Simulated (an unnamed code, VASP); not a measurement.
One calculation of Cd, two programs

The input INCAR:

```
PREC = Accurate ; ENCUT = 600
EDIFF = 1E-6 ; ISMEAR = -1
SIGMA = 0.1 ; LREAL = F
LASPH = T ; NELM = 60
ALGO = Normal ; ISIF = 3
LWAVE = F ; LCHARG = F
GGA = CA ; IBRION = 2
NSW = 60 ; EDIFFG = -0.005
```

The input KPOINTS:

```
Automatic mesh
0
Gamma
  15 15 15
```

The input POSCAR:

```
Cd
1.0
   -1.7178341677      1.7178341677      1.7178341677
    1.7178341677     -1.7178341677      1.7178341677
    1.7178341677      1.7178341677     -1.7178341677
Cd
1
Direct
    0.0000000000      0.0000000000      0.0000000000
```

Input for the unnamed code:

```yaml
crystal:
  lattice:
    - [-1.7178341677, 1.7178341677, 1.7178341677]
    - [1.7178341677, -1.7178341677, 1.7178341677]
    - [1.7178341677, 1.7178341677, -1.7178341677]
  atoms:
    - { symbol: Cd, position: [0.0, 0.0, 0.0] }
kpoints:
  mp_grid: { grid: [15, 15, 15] }
scf:
  occupations: { method: fermi_dirac, width: 0.1 }
hamiltonian:
  xc: lda
  pseudopotentials: { kind: paw }
output:
  forces: true
  stress: true
relax:
  f_tol: 0.005
  max_steps: 40
  cell: {}
```

Alike in both runs: task relaxation of cell and atoms; functional LDA; k mesh 15 × 15 × 15; occupations fermi-dirac, width 0.1 eV; no spin polarisation.

|  | VASP | unnamed code |
| --- | --- | --- |
| version | VASP 6.6.1 | unnamed code |
| potentials or method | VASP PAW LDA potentials, release 64 (Cd) | PAW with the unnamed code's default frozen-core files, scalar-relativistic |
| plane-wave cutoff (eV) | 600 | 420 |
| valence electrons in the cell | 12 | 20 |

The unnamed code gave:

| Property | Result |
| --- | --- |
| relaxed volume (Å³/atom) | 20.32 |
| relaxed length of the cell vector where the two differ most in proportion (Å) | 2.977 |

Task: Which values does VASP return?

Result: Relaxed volume (Å³/atom): 20.45; relaxed length of the cell vector where the two differ most in proportion (Å): 2.984.

LDA's correlation is that of Perdew and Zunger in VASP and of Perdew and Wang (1992) in the unnamed code. VASP's potentials hold 12 valence electrons a cell and the unnamed code's 20, so a difference there can come from the potentials and not from the codes.

How long it took:

- unnamed code: 5.7 s of wall time on 1 thread of an Arm Neoverse V1, started by `dft run input.yaml --threads 1 --pin off --max-ram 2048MiB --backend cpu --events-out ev --progress --plain --runs-dir out`.

Each run was timed once on a host shared with other jobs, which can slow it. The unnamed code's time covers its whole relaxation, of 3 steps. The unnamed code was a development build. These times show the scale of the cost.
